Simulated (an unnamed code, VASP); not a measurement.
## One calculation of TaSi2, two programs

File POSCAR:

```
TaSi2
1.0
    4.7799675404      0.0000000000      0.0000000000
   -2.3899837702      4.1395733193      0.0000000000
    0.0000000000      0.0000000000      6.5547553952
Ta Si
3 6
Direct
    0.5000000000      0.0000000000      0.0000000000
    0.5000000000      0.5000000000      0.6666666667
    0.0000000000      0.5000000000      0.3333333333
    0.1582725695      0.3165451391      0.0000000000
    0.8417274305      0.1582725695      0.6666666667
    0.6834548609      0.8417274305      0.3333333333
    0.8417274305      0.6834548609      0.0000000000
    0.1582725695      0.8417274305      0.6666666667
    0.3165451391      0.1582725695      0.3333333333
```

Contents of INCAR.step1:

```
SYSTEM = TaSi2
ALGO = Normal
EDIFF = 1E-5
ENCUT = 550
GGA = PE
GGA_COMPAT = .FALSE.
ISMEAR = 0
LASPH = .TRUE.
LCHARG = .FALSE.
LREAL = .FALSE.
LWAVE = .TRUE.
NBANDS = 38
NELM = 120
PREC = Accurate
SIGMA = 0.15
```

File INCAR.step2:

```
SYSTEM = TaSi2
ALGO = Normal
EDIFF = 1E-6
ENCUT = 550
GGA_COMPAT = .FALSE.
ISIF = 2
ISMEAR = 0
ISTART = 1
LASPH = .TRUE.
LCHARG = .TRUE.
LELF = .TRUE.
LMIXTAU = .TRUE.
LREAL = .FALSE.
LVHAR = .TRUE.
LWAVE = .FALSE.
METAGGA = R2SCAN
NBANDS = 38
NELM = 120
PREC = Accurate
SIGMA = 0.15
```

The input KPOINTS:

```
k-points
0
G
  12 12 6
  0 0 0
```

Input for the unnamed code:

```yaml
crystal:
  lattice:
    - [4.7799675404, 0.0, 0.0]
    - [-2.3899837702, 4.1395733193, 0.0]
    - [0.0, 0.0, 6.5547553952]
  atoms:
    - { symbol: Ta, position: [0.5, 0.0, 0.0] }
    - { symbol: Ta, position: [0.5, 0.5, 0.6666666667] }
    - { symbol: Ta, position: [0.0, 0.5, 0.3333333333] }
    - { symbol: Si, position: [0.1582725695, 0.3165451391, 0.0] }
    - { symbol: Si, position: [0.8417274305, 0.1582725695, 0.6666666667] }
    - { symbol: Si, position: [0.6834548609, 0.8417274305, 0.3333333333] }
    - { symbol: Si, position: [0.8417274305, 0.6834548609, 0.0] }
    - { symbol: Si, position: [0.1582725695, 0.8417274305, 0.6666666667] }
    - { symbol: Si, position: [0.3165451391, 0.1582725695, 0.3333333333] }
basis:
  ecutwfc: 500
kpoints:
  mp_grid: { grid: [12, 12, 6] }
hamiltonian:
  xc: r2scan
scf:
  occupations: { method: gaussian, width: 0.15 }
output:
  forces: true
  stress: true
  eigenvalues: true
  write_density: true
  write_potential: true
  elf: true
  volumetric_format: npy
```

Alike in both runs: task single point; functional r2SCAN; k mesh 12 × 12 × 6; occupations gaussian, width 0.15 eV; no spin polarisation.

```csv
,VASP,unnamed code
version,VASP 6.6.1,unnamed code
potentials or method,"VASP PAW PBE potentials, release 64 (Ta_pv, Si)","scalar-relativistic, plane waves, PAW"
plane-wave cutoff (eV),550,500
valence electrons in the cell,57,63
```

```tsv
	VASP	unnamed code	unnamed code less VASP
gap on the k mesh at the Fermi level (eV)	none	none	-
pressure (GPa)	0.3	0.0	-0.29
traceless stress, the component that is largest in VASP (GPa)	0.01	0.08	+0.072
rms of the force components (eV/Å)	0.001	0.003	+0.0027
```

VASP's potentials were made for PBE, not for r2SCAN. Atom by atom the forces differ by 0.004 eV/Å (rms over components). A gap of «none» marks a metal or a gap that the smearing closes. VASP's potentials hold 57 valence electrons a cell and the unnamed code's 63, so a difference there can come from the potentials and not from the codes.

Neither program's run includes spin-orbit coupling.

Time and hardware:

|  | unnamed code | VASP |
| --- | --- | --- |
| wall time | 41 s | not given |
| run on | 2 threads | 1 core |
| processor | Intel Xeon Platinum 8259CL (Skylake/Cascade Lake) | Intel Xeon 6975P-C (Granite Rapids) |
| launch command | `dft run input.yaml --threads 2 --pin off --max-ram 5120MiB --backend cpu --events-out ev --progress --plain --runs-dir out` | `mpirun -np 1 vasp_std > vasp.out` |

Each time is that of a single run on a host shared with other jobs, which can slow it. A time includes anything else that the run computed. The unnamed code was a development build.
